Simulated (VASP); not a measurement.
## CaBe2: single point with PBE

CaBe2:

```
CELL_PARAMETERS angstrom
-1.53969 1.53969 5.00971
1.53969 -1.53969 5.00971
1.53969 1.53969 -5.00971
ATOMIC_POSITIONS crystal
Ca 0.00000 0.00000 0.00000
Be 0.34000 0.34000 0.00000
Be 0.66000 0.66000 0.00000
```

```yaml
Program: VASP 6.6.1
Task: single point
Functional: PBE
Potentials_or_basis: VASP PAW PBE potentials, release 64 (Ca_sv, Be)
Cutoff: 600 eV
k_mesh: 8 × 8 × 8
Occupations: gaussian, width 0.1 eV
Spin: no spin polarisation
Dipole_correction: no
Further_INCAR_settings: ALGO = Normal; EDIFF = 1e-06; NBANDS = 14
```

| Item | Value |
| --- | --- |
| Pressure | 8.3 GPa |
| Largest force | 2.577 eV/Å |
| Band gap on the k mesh | zero (bands 7 and 8 overlap by 2.37 eV) |

Forces in eV/Å, atoms in the order of the input:
```
Ca   0.000  0.000  0.000
Be   0.000  0.000 -2.577
Be   0.000  0.000  2.577
```

Stress tensor (GPa, compression positive):
```
8.99 0.00 0.00
0.00 8.99 0.00
0.00 0.00 6.95
```

Levels at points of the mesh, in eV from the Fermi level:
| k point | band 3 | band 4 | band 5 | band 6 | band 7 | band 8 | band 9 | band 10 | band 11 | band 12 |
| --- | --- | --- | --- | --- | --- | --- | --- | --- | --- | --- |
| (0.00, 0.00, 0.00) | -20.70 | -20.70 | -6.86 | -2.30 | -1.05 | 1.78 | 3.34 | 3.34 | 5.78 | 6.81 |
| (0.50, 0.00, 0.00) | -20.95 | -20.63 | -3.51 | -2.92 | -1.01 | -0.67 | 1.98 | 3.59 | 4.99 | 5.64 |
| (0.50, 0.50, 0.00) | -21.35 | -20.84 | -2.42 | -1.62 | -0.71 | 0.44 | 1.58 | 1.80 | 2.27 | 4.83 |
| (0.50, 0.50, 0.50) | -20.71 | -20.71 | -5.74 | -4.92 | 1.70 | 2.23 | 3.28 | 4.45 | 4.45 | 4.77 |

Run time: 3.3 min on 1 thread of Intel Xeon 8481C, with other jobs on the host, peak memory 0.33 GiB.

Caveat: the cell stands under pressure; forces of over 1 eV/Å act on the atoms, so gaps and moduli don't describe the material at rest.
